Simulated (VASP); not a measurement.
Input of a VASP 6.6.1 run:

File INCAR:

```
ALGO = Normal
EDIFF = 1E-6
ENCUT = 400
GGA = PE
GGA_COMPAT = F
ISIF = 2
ISMEAR = 1
LASPH = T
LCHARG = F
LREAL = Auto
LWAVE = F
NBANDS = 237
NELM = 120
PREC = Accurate
SIGMA = 0.1
```

KPOINTS

```
k-points
0
Gamma
  1 1 1
```

Contents of POSCAR:

```
TiMo30
1.0
    0.0000000000      6.3226243300      6.3226243300
    6.3226243300      0.0000000000      6.3226243300
    6.3226243300      6.3226243300      0.0000000000
Mo Ti
30 1
Direct
   -0.0020925646     -0.0025153321     -0.0020757994
    0.1249226522      0.1236597272      0.1251560995
    0.2503900149      0.2502837299      0.2505372639
   -0.0003149009     -0.0003077836      0.5002459161
    0.1253980877      0.1266637014      0.6225176121
    0.2470953387      0.2479521031      0.7582096847
    0.3767676009      0.3779617253      0.8668863930
   -0.0007518239      0.5001144042     -0.0000524308
    0.1262390359      0.6231034448      0.1265012688
    0.2476588705      0.7567607611      0.2484068194
    0.3773709896      0.8676828977      0.3777429870
    0.0026693821      0.4992204716      0.4994895055
    0.1213569651      0.6283228755      0.6275741358
    0.2509212816      0.7484906192      0.7488545504
    0.3713632785      0.8749536919      0.8740455247
    0.4997554552     -0.0005062771      0.0001798304
    0.6220477913      0.1268194120      0.1258106537
    0.7581390653      0.2473951351      0.2472792022
    0.8664619649      0.3780891249      0.3772579827
    0.4986564653      0.0032251639      0.4993582309
    0.6290566689      0.1211337192      0.6294324623
    0.7481205198      0.2514236047      0.7488982032
    0.8744377669      0.3723048179      0.8746822856
    0.4989232058      0.4993719119      0.0034945932
    0.6272521967      0.6283792604      0.1215528489
    0.7484078213      0.7488098696      0.2514096073
    0.8736483004      0.8747807416      0.3717990944
    0.6248667157      0.6241125985      0.6253867530
    0.7494278092      0.7489443074      0.7496251956
    0.8769048595      0.8754186096      0.8771886025
    0.4094078447      0.4049097125      0.4090477095
```

Potentials or basis: VASP PAW PBE potentials, release 64 (Mo_sv, Ti_sv).

The run is started by

```bash
$ cat potpaw_PBE.64/Mo_sv/POTCAR potpaw_PBE.64/Ti_sv/POTCAR > POTCAR
$ mpirun -np 1 vasp_gam > vasp.out
```

**Question.** Estimate the largest force.

**Answer.** 2.667 eV/Å.

**Question.** Predict the pressure.

**Answer.** -12.3 GPa.

Stress tensor (GPa, compression positive):
```
-12.27  -0.26  -0.31
 -0.26 -12.41  -0.26
 -0.31  -0.26 -12.29
```

Caveat: the k points lie up to 0.86 Å⁻¹ apart, too coarse for converged energies, forces and pressures.

Cost: the PBE single point behind this (31 atoms in its input) took 11 min (wall time) on one MPI rank of Intel Xeon 8259CL. The host was shared with other jobs.
